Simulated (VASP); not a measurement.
# LiMg (P-3m1) in VASP: notebook

LiMg is run at these levels: LDA; tasks: single point, relaxation of cell and atoms.

Everything below comes from runs of VASP 6.6.1. Logs are shortened: lines on timing, memory, paths and dates and some standing lists are left out, and cuts for length are marked.

## (1) The cell of the first run

Symmetry: P-3m1, No. 164, trigonal system. Conventional cell: a = 3.024 Å, b = 3.024 Å, c = 9.575 Å, α = 90.00°, β = 90.00°, γ = 120.00°. Li (site symmetry 3m) has 9 Li at 2.90 to 3.02 Å and 3 Mg at 2.94 Å within 3.8 Å. Mg (site symmetry 3m) has 3 Li at 2.94 Å and 9 Mg at 3.02 to 3.07 Å within 3.9 Å.

## (2) Single point, LDA

INCAR reads:

```
SYSTEM = LiMg
PREC = Accurate ; ENCUT = 750
EDIFF = 1E-6 ; ISMEAR = -1
SIGMA = 0.1 ; LREAL = .FALSE.
LASPH = .TRUE. ; NELM = 120
ALGO = Normal ; ISIF = 2
LWAVE = .FALSE. ; LCHARG = .FALSE.
GGA = CA ; NBANDS = 13
GGA_COMPAT = .FALSE.
```

KPOINTS reads:

```
Automatic mesh
0
G
  8 8 3
  0 0 0
```

POSCAR reads:

```
LiMg
1.0
    3.0239559632      0.0000000000      0.0000000000
   -1.5119779816      2.6188226841      0.0000000000
    0.0000000000      0.0000000000      9.5750350538
Li Mg
2 2
Direct
    0.6666666667      0.3333333333      0.6208415619
    0.3333333333      0.6666666667      0.3791584381
    0.3333333333      0.6666666667      0.8679580697
    0.6666666667      0.3333333333      0.1320419303
```

Potentials or basis: VASP PAW LDA potentials, release 64 (Li_sv, Mg).

Run with:

```
$ cat potpaw_LDA.64/Li_sv/POTCAR potpaw_LDA.64/Mg/POTCAR > POTCAR
$ mpirun -np 1 vasp_std > vasp.out
```

OUTCAR:

```text
SYSTEM = LiMg
   PREC = Accurate
   ENCUT = 750
   EDIFF = 1E-6
   ISMEAR = -1
   LREAL = .FALSE.
   LASPH = .TRUE.
   NELM = 120
   ISIF = 2
   GGA = CA

 ion  position               nearest neighbor table
   1  0.667  0.333  0.621-   3 2.94   3 2.94   3 2.94
   2  0.333  0.667  0.379-   4 2.94   4 2.94   4 2.94
   3  0.333  0.667  0.868-   1 2.94   1 2.94   1 2.94   4 3.07   4 3.07   4 3.07
   4  0.667  0.333  0.132-   2 2.94   2 2.94   2 2.94   3 3.07   3 3.07   3 3.07

  LATTYP: Found a hexagonal cell.
 ALAT       =     3.0239559632
 C/A-ratio  =     3.1663936811

  Lattice vectors:

 A1 = (   3.0239559632,   0.0000000000,   0.0000000000)
 A2 = (  -1.5119779816,   2.6188226841,   0.0000000000)
 A3 = (   0.0000000000,   0.0000000000,   9.5750350538)

Analysis of symmetry for initial positions (statically):
=====================================================================
 Subroutine PRICEL returns:
 Original cell was already a primitive cell.

 Routine SETGRP: Setting up the symmetry group for a
 hexagonal supercell.

 Subroutine GETGRP returns: Found 12 space group operations
 (whereof 12 operations were pure point group operations)
 out of a pool of 24 trial point group operations.

The static configuration has the point symmetry D_3d.

Analysis of symmetry for dynamics (positions and initial velocities):
=====================================================================
 Subroutine PRICEL returns:
 Original cell was already a primitive cell.

 Routine SETGRP: Setting up the symmetry group for a
 hexagonal supercell.

 Subroutine GETGRP returns: Found 12 space group operations
 (whereof 12 operations were pure point group operations)
 out of a pool of 24 trial point group operations.

The dynamic configuration has the point symmetry D_3d.

 Subroutine INISYM returns: Found 12 space group operations
 (whereof 12 operations are pure point group operations),
 and found     1 'primitive' translations

----------------------------------------------------------------------------------------

                                     Primitive cell

  volume of cell :      75.8267

  direct lattice vectors                    reciprocal lattice vectors
     3.023955963  0.000000000  0.000000000     0.330692646  0.190925488  0.000000000
    -1.511977982  2.618822684  0.000000000     0.000000000  0.381850977  0.000000000
     0.000000000  0.000000000  9.575035054     0.000000000  0.000000000  0.104438260

  length of vectors
     3.023955963  3.023955963  9.575035054     0.381850977  0.381850977  0.104438260

  position of ions in fractional coordinates (direct lattice)
     0.666666667  0.333333333  0.620841562
     0.333333333  0.666666667  0.379158438
     0.333333333  0.666666667  0.867958070
     0.666666667  0.333333333  0.132041930

  ion indices of the primitive-cell ions
   primitive index   ion index
                 1           1
                 2           2
                 3           3
                 4           4

----------------------------------------------------------------------------------------

 KPOINTS: Automatic mesh

Automatic generation of k-mesh.
 Grid dimensions read from file:
 generate k-points for:    8    8    3

 Generating k-lattice:

  Cartesian coordinates                     Fractional coordinates (reciprocal lattice)
     0.041336581  0.023865686  0.000000000     0.125000000  0.000000000  0.000000000
     0.000000000  0.047731372  0.000000000     0.000000000  0.125000000  0.000000000
     0.000000000  0.000000000  0.034812753     0.000000000  0.000000000  0.333333333

  Length of vectors
     0.047731372  0.047731372  0.034812753

  Shift w.r.t. Gamma in fractional coordinates (k-lattice)
     0.000000000  0.000000000  0.000000000

 Subroutine IBZKPT returns following result:
 ===========================================

 Found     25 irreducible k-points:

 Following reciprocal coordinates:
            Coordinates               Weight
  0.000000  0.000000  0.000000      1.000000
  0.125000  0.000000  0.000000      6.000000
  0.250000  0.000000  0.000000      6.000000
  0.375000  0.000000  0.000000      6.000000
  0.500000  0.000000  0.000000      3.000000
  0.125000  0.125000  0.000000      6.000000
[... 16 lines left out ...]
 -0.125000  0.500000  0.333333     12.000000
  0.250000  0.250000  0.333333     12.000000
   k-points           NKPTS =     25   k-points in BZ     NKDIM =     25   number of bands    NBANDS=     13
   number of dos      NEDOS =    301   number of ions     NIONS =      4
   total plane-waves  NPLWV =  70560
   dimension x,y,z NGX =    28 NGY =   28 NGZ =   90
   dimension x,y,z NGXF=    56 NGYF=   56 NGZF=  180
   ions per type =               2   2
   NGX,Y,Z   is equivalent  to a cutoff of  15.39, 15.39, 15.63 a.u.
   NGXF,Y,Z  is equivalent  to a cutoff of  30.79, 30.79, 31.25 a.u.
 SYSTEM =  LiMg
   PREC   = accura    normal or accurate (medium, high low for compatibility)
   ISTART =      0    job   : 0-new  1-cont  2-samecut
   ICHARG =      2    charge: 1-file 2-atom 10-const
   ISPIN  =      1    spin polarized calculation?
   LNONCOLLINEAR =      F non collinear calculations
   LSORBIT =      F    spin-orbit coupling
   LASPH  =      T    aspherical Exc in radial PAW
   ENCUT  =  750.0 eV  55.12 Ry    7.42 a.u.   6.75  6.75 21.38*2*pi/ulx,y,z
   NELM   =    120;   NELMIN=  2; NELMDL= -5     # of ELM steps
   EDIFF  = 0.1E-05   stopping-criterion for ELM
   LREAL  =      F    real-space projection
   EDIFFG = 0.1E-04   stopping-criterion for IOM
   NSW    =      0    number of steps for IOM
   IBRION =     -1    ionic relax: 0-MD 1-quasi-New 2-CG
   NFREE  =      0    steps in history (QN), initial steepest desc. (CG)
   ISIF   =      2    stress and relaxation
   ISYM   =      2    0-nonsym 1-usesym 2-fastsym
   POTIM  = 0.5000    time-step for ionic-motion
   TEBEG  =    0.0;   TEEND  =   0.0 temperature during run
   PSTRESS=    0.0 pullay stress
   NELECT =      10.0000    total number of electrons
   NUPDOWN=      -1.0000    fix difference up-down
   EMIN   =  10.00;   EMAX   =-10.00  energy-range for DOS
   EFERMI =   0.00;   METHOD = LEGACY
   ISMEAR =    -1;   SIGMA  =   0.10  broadening in eV -4-tet -1-fermi 0-gaus
   EFERMI_NEDOS =   21; number of points for ismear=-14 and -15
   IALGO  =     38    algorithm
   IMIX   =      4    mixing-type and parameters
     AMIX     =   0.40;   BMIX     =  1.00
     AMIX_MAG =   1.60;   BMIX_MAG =  1.00
  volume/ion in A,a.u.               =      18.96       127.93
  Fermi-wavevector in a.u.,A,eV,Ry     =   0.833299  1.574707  9.447711  0.694387
  Thomas-Fermi vector in A             =   1.946500
   LORBIT       =      0    0 simple, 1 ext, 2 COOP (PROOUT), +10 PAW based schemes
   GGA     = CA    functional components
   LHFCALC =     F    Hartree Fock is set to
   AEXX    =    0.0000 exact exchange contribution
   IVDW    =     0    specifies the selected vdW correction
   LEPSILON=     F    determine dielectric tensor
   LRPA    =     F    only Hartree local field effects (RPA)
 non-spin polarized calculation
  energy-cutoff  :      750.00
  volume of cell :       75.83
 maximum number of plane-waves:      3583
 NGX is ok and might be reduce to    28

 number of electron      10.0000000 magnetization

 number of electron       9.9999998 magnetization

 Free energy of the ion-electron system (eV)
  ---------------------------------------------------
  ext. energy  EPLUGINS =         0.00000000
  ---------------------------------------------------
  free energy    TOTEN  =        -7.82662759 eV

  energy without entropy =       -7.77694303  energy(sigma->0) =       -7.80178531

 E-fermi :   2.0263     XC(G=0):  -8.3546

 val. band max:        1.9936642248   @ k =   0.3750   0.1250   0.3333
 cond. band min:       2.0902878644   @ k =  -0.1250   0.5000   0.3333
 fundamental gap:      0.0966236396
 Fermi energy:         2.0263473738

 k-point     1 :       0.0000    0.0000    0.0000
  band No.  band energies     occupation
      1     -43.3070      2.00000
      2     -43.2884      2.00000
      3      -4.6234      2.00000
      4      -2.6457      2.00000
      5      -1.0607      2.00000
      6       1.3875      1.99664
      7       3.3704      0.00000
      8       9.3172      0.00000
      9      10.0533      0.00000
     10      14.2719      0.00000
     11      14.2719      0.00000
     12      14.4643      0.00000
     13      14.4643      0.00000

 k-point     2 :       0.1250    0.0000    0.0000
  band No.  band energies     occupation
      1     -43.3041      2.00000
      2     -43.2867      2.00000
      3      -4.2861      2.00000
      4      -2.3246      2.00000
      5      -0.8084      2.00000
      6       1.7023      1.92468
      7       3.5846      0.00000
      8       9.4947      0.00000
      9      10.0747      0.00000
     10      11.0408      0.00000
     11      12.4472      0.00000
     12      12.7237      0.00000
     13      13.1554      0.00000

 k-point     3 :       0.2500    0.0000    0.0000
  band No.  band energies     occupation
      1     -43.2967      2.00000
      2     -43.2829      2.00000
      3      -3.2834      2.00000
      4      -1.3736      2.00000
      5      -0.0552      2.00000
      6       2.6420      0.00423
      7       4.1097      0.00000
      8       7.2235      0.00000
      9       8.5040      0.00000
     10       9.0763      0.00000
     11      10.4762      0.00000
     12      11.3220      0.00000
     13      11.4054      0.00000
[... 305 lines left out ...]
 k-point    23 :      -0.1250    0.5000    0.3333
  band No.  band energies     occupation
      1     -43.2850      2.00000
      2     -43.2790      2.00000
      3      -0.3459      2.00000
      4       1.0967      1.99982
      5       2.0903      0.69076
      6       2.5174      0.01462
      7       4.0854      0.00000
      8       4.2393      0.00000
      9       5.7879      0.00000
     10       6.6649      0.00000
     11       7.5164      0.00000
     12       8.3049      0.00000
     13       8.9155      0.00000

 k-point    24 :       0.2500    0.2500    0.3333
  band No.  band energies     occupation
      1     -43.2850      2.00000
      2     -43.2789      2.00000
      3      -0.6585      2.00000
      4       0.8407      1.99999
      5       2.4924      0.01875
      6       3.4987      0.00000
      7       4.2639      0.00000
      8       5.0107      0.00000
      9       5.5013      0.00000
     10       5.8535      0.00000
     11       7.4043      0.00000
     12       7.8775      0.00000
     13       8.2551      0.00000

 [... further k-points ...]
[... 5 lines left out ...]
  --------------------------------------------------------------------------------------
  -------------------------------------------------------------------------------------
  Total        0.8163044      0.8163044      0.8357546      0.0000000     -0.0000000      0.0000000
  in kB       17.2480812     17.2480812     17.6590537      0.0000000     -0.0000000      0.0000000
  external PRESSURE =      17.3850720 kB  Pullay stress =       0.0000000 kB

 VOLUME and BASIS-vectors are now :
 -----------------------------------------------------------------------------
  energy-cutoff  :      750.00
  volume of cell :       75.83
      direct lattice vectors                 reciprocal lattice vectors
     3.023955963  0.000000000  0.000000000     0.330692646  0.190925488  0.000000000
    -1.511977982  2.618822684  0.000000000     0.000000000  0.381850977  0.000000000
     0.000000000  0.000000000  9.575035054     0.000000000  0.000000000  0.104438260

 POSITION                                       TOTAL-FORCE (eV/Angst)
 -----------------------------------------------------------------------------------
      1.51198      0.87294      5.94458        -0.000000      0.000000      0.000331
     -0.00000      1.74588      3.63046         0.000000      0.000000     -0.000331
     -0.00000      1.74588      8.31073        -0.000000      0.000000      0.003499
      1.51198      0.87294      1.26431        -0.000000     -0.000000     -0.003499
 -----------------------------------------------------------------------------------
    total drift:                                0.000000      0.000000      0.000000

  FREE ENERGIE OF THE ION-ELECTRON SYSTEM (eV)
  ---------------------------------------------------
  free  energy   TOTEN  =        -7.8266275858 eV

  energy  without entropy=       -7.7769430303  energy(sigma->0) =       -7.80178531
```

It took 39 s on 1 thread of Intel Xeon 8481C, shared host; peak memory 0.22 GiB.

Results:

```
Free energy            : -7.8266 eV
Pressure               : 1.7 GPa
Largest force          : 0.003 eV/Å
Band gap on the k mesh : zero (bands 5 and 6 overlap by 2.33 eV)
```

Forces on the atoms (eV/Å):
```
Li   0.000  0.000  0.000
Li   0.000  0.000  0.000
Mg   0.000  0.000  0.003
Mg   0.000  0.000 -0.003
```

(Continued in part 2 of 2.)

The gap in the log of VASP goes by the Fermi energy; the results here count the filled bands.